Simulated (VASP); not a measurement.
# Ti3Si2: single point with PBE

Ti3Si2:

```
Ti Si
1.0
     4.01682    0.00000    0.00000
    -2.00841    3.47867    0.00000
     0.00000    0.00000    4.93251
Ti Si
3 2
Direct
  0.00000 0.00000 0.74540
  0.00000 0.00000 0.25460
  0.66667 0.33333 0.00000
  0.66667 0.33333 0.50000
  0.33333 0.66667 0.00000
```

The cell was generated, and may not be a known phase.

```json
{
  "Program": "VASP 6.6.1",
  "Task": "single point",
  "Functional": "PBE",
  "Potentials or basis": "VASP PAW PBE potentials, release 64 (Ti_sv, Si)",
  "Cutoff": "520 eV",
  "k mesh": "6 × 6 × 4",
  "Occupations": "gaussian, width 0.1 eV",
  "Spin": "no spin polarisation"
}
```

```yaml
Pressure: 41.0 GPa
Largest_force: 0.364 eV/Å
Band_gap_on_the_k_mesh: zero (bands 22 and 23 overlap by 0.23 eV)
```

Forces on the atoms (eV/Å):
```
Ti   0.000  0.000  0.364
Ti   0.000  0.000 -0.364
Ti   0.000  0.000  0.000
Si   0.000  0.000  0.000
Si   0.000  0.000  0.000
```

Stress tensor (GPa, compression positive):
```
39.67  0.00  0.00
 0.00 39.67  0.00
 0.00  0.00 43.62
```

Levels at points of the mesh, in eV from the Fermi level:
```tsv
k point	band 18	band 19	band 20	band 21	band 22	band 23	band 24	band 25	band 26	band 27
(0.00, 0.00, 0.00)	-1.60	-1.10	-1.10	-1.06	-1.06	0.07	0.07	2.64	3.07	3.07
(0.50, 0.00, 0.00)	-2.07	-1.58	-1.52	-1.08	-0.15	-0.04	0.00	1.33	1.89	2.18
(0.00, 0.00, 0.50)	-2.49	-2.49	-0.34	0.06	0.06	0.15	0.15	1.79	2.17	3.21
(0.50, 0.00, 0.50)	-1.93	-1.92	-0.56	-0.39	-0.15	0.28	0.49	1.02	1.32	1.68
```

Run time: 55 s on 1 thread of Intel(R) Xeon(R) Platinum 8259CL CPU @ 2.50GHz (Skylake/Cascade Lake), on a shared host, peak memory 0.19 GiB.

Caveat: the cell stands under pressure.
